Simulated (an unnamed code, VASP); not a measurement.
## One calculation of Au, two programs

```
Au
1.0
     4.08216    0.00000    0.00000
     0.00000    2.88652    0.00000
     0.00000    0.00000   30.43260
Au
11
Direct
  0.00000 0.00000 0.26288
  0.50000 0.50000 0.31030
  0.00000 0.00000 0.35773
  0.50000 0.50000 0.40515
  0.00000 0.00000 0.45258
  0.50000 0.50000 0.50000
  0.00000 0.00000 0.54742
  0.50000 0.50000 0.59485
  0.00000 0.00000 0.64227
  0.50000 0.50000 0.68970
  0.00000 0.00000 0.73712
```

Alike in both runs: task single point; functional PBEsol; k mesh 8 × 11 × 1; no spin polarisation.

```csv
,VASP,unnamed code
version,VASP 6.6.1,unnamed code
potentials or method,"VASP PAW PBE potentials, release 64 (Au)","plane-wave PAW, scalar-relativistic"
plane-wave cutoff (eV),520,420
occupations,"methfessel-paxton of order 1, width 0.1 eV","cold, width 0.1 eV"
valence electrons in the cell,121,209
```

```tsv
	VASP	unnamed code	unnamed code less VASP
rms of the force components (eV/Å)	0.175	0.175	-0.0002
```

VASP's potentials were made for PBE, not for PBEsol, and the unnamed code warns of the same on its side. Atom by atom the forces differ by 0.003 eV/Å (rms over components). VASP's potentials hold 121 valence electrons a cell and the unnamed code's 209, so a difference there can come from the potentials and not from the codes.

Spin-orbit coupling is off throughout.

Cost of the runs:

|  | VASP | unnamed code |
| --- | --- | --- |
| wall time | not given | 48 s |
| run on | 1 core | 4 threads |
| processor | virtual AMD Turin | Arm Neoverse V1 |
| launch command | `mpirun -np 1 vasp_std > vasp.out` | `dft run input.yaml --threads 4 --pin off --max-ram 10240MiB --backend cpu --events-out ev --progress --plain --runs-dir out` |

Each run was timed once on a shared host, so it is rough. A time includes anything else that the run computed. The unnamed code was a development build.
